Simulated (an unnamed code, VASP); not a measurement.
CoO in VASP and in the unnamed code

```
Co O
1.0
     1.50547    0.86918    2.43993
    -1.50547    0.86918    2.43993
     0.00000   -1.73837    2.43993
Co O
1 1
Direct
  0.00000 0.00000 0.00000
  0.50000 0.50000 0.50000
```

Alike in both runs: task single point; functional PBEsol; k mesh 9 × 9 × 9; occupations fermi-dirac, width 0.05 eV; collinear spin; fixed moment 1.5 μB.

```csv
,VASP,unnamed code
version,VASP 6.6.1,unnamed code
potentials or method,"VASP PAW PBE potentials, release 64 (Co_sv, O)",unnamed-code PAW
plane-wave cutoff (eV),700,420
valence electrons in the cell,23,23
```

|  | VASP | unnamed code | unnamed code less VASP |
| --- | --- | --- | --- |
| pressure (GPa) | -21.9 | -21.1 | +0.80 |
| traceless stress, the component that is largest in VASP (GPa) | 0.11 | 0.11 | -0.003 |
| net moment per atom (μB) | 0.75 | 0.75 | 0.000 |
| size of the moment on the site where the two differ most (μB) | 1.41 | 1.39 | -0.024 |

VASP's potentials were made for PBE, not for PBEsol. Site moments also hang on the region over which each program counts them. With one functional, cell and mesh, what is left measures potentials, basis and numerics.

Cost of the runs:

|  | VASP | unnamed code |
| --- | --- | --- |
| wall time | not given | 2.7 s |
| run on | 1 core | 2 threads |
| processor | Intel Xeon 6975P-C (Granite Rapids) | Intel Xeon Platinum 8488C (Sapphire Rapids) |
| launch command | `mpirun -np 1 vasp_std > vasp.out` | `dft run input.yaml --threads 2 --pin off --max-ram 5632MiB --backend cpu --events-out ev --progress --plain --runs-dir out` |

Each run was timed once on a host shared with other jobs, which can slow it. A time includes anything else that the run computed. The unnamed code was a development build.
